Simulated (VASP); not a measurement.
## HfMo2As4: single point with PBE

HfMo2As4:

```
Hf Mo As
1.0
     0.00000    5.36952    5.36952
     5.36952    0.00000    5.36952
     5.36952    5.36952    0.00000
Hf Mo As
1 2 4
Direct
  0.25000 0.25000 0.25000
  0.75000 0.75000 0.75000
  0.50000 0.50000 0.50000
  0.62534 0.62534 0.62534
  0.62534 0.62534 0.12397
  0.62534 0.12397 0.62534
  0.12397 0.62534 0.62534
```

The cell was generated, and may not be a known phase.

```
Program                : VASP 6.6.1
Task                   : single point
Functional             : PBE
Potentials or basis    : VASP PAW PBE potentials, release 64 (Hf_pv, Mo_sv, As)
Cutoff                 : 500 eV
k mesh                 : 3 × 3 × 3
Occupations            : gaussian, width 0.2 eV
Spin                   : no spin polarisation
Dipole correction      : no
Further INCAR settings : ALGO = Normal; EDIFF = 1e-06; NBANDS = 38
```

```json
{"Pressure": "0.1 GPa", "Largest force": "0.008 eV/Å", "Band gap on the k mesh": "zero (bands 29 and 30 overlap by 0.05 eV)"}
```

Forces in eV/Å, atoms in the order of the input:
```
Hf   0.000  0.000  0.000
Mo   0.000  0.000  0.000
Mo   0.000  0.000  0.000
As  -0.004 -0.004 -0.004
As   0.004  0.004 -0.004
As   0.004 -0.004  0.004
As  -0.004  0.004  0.004
```

Levels at points of the mesh, in eV from the Fermi level:
```csv
k point,band 25,band 26,band 27,band 28,band 29,band 30,band 31,band 32,band 33,band 34
"(0.00, 0.00, 0.00)",-1.52,-0.61,-0.61,-0.07,-0.07,-0.07,0.23,0.23,0.44,0.44
```

It took 100 s on 1 thread of Intel(R) Xeon(R) Processor (Emerald Rapids), with other jobs on the host, peak memory 0.45 GiB.

Caveat: spin-orbit coupling is left out, which moves the levels of the heavy elements.
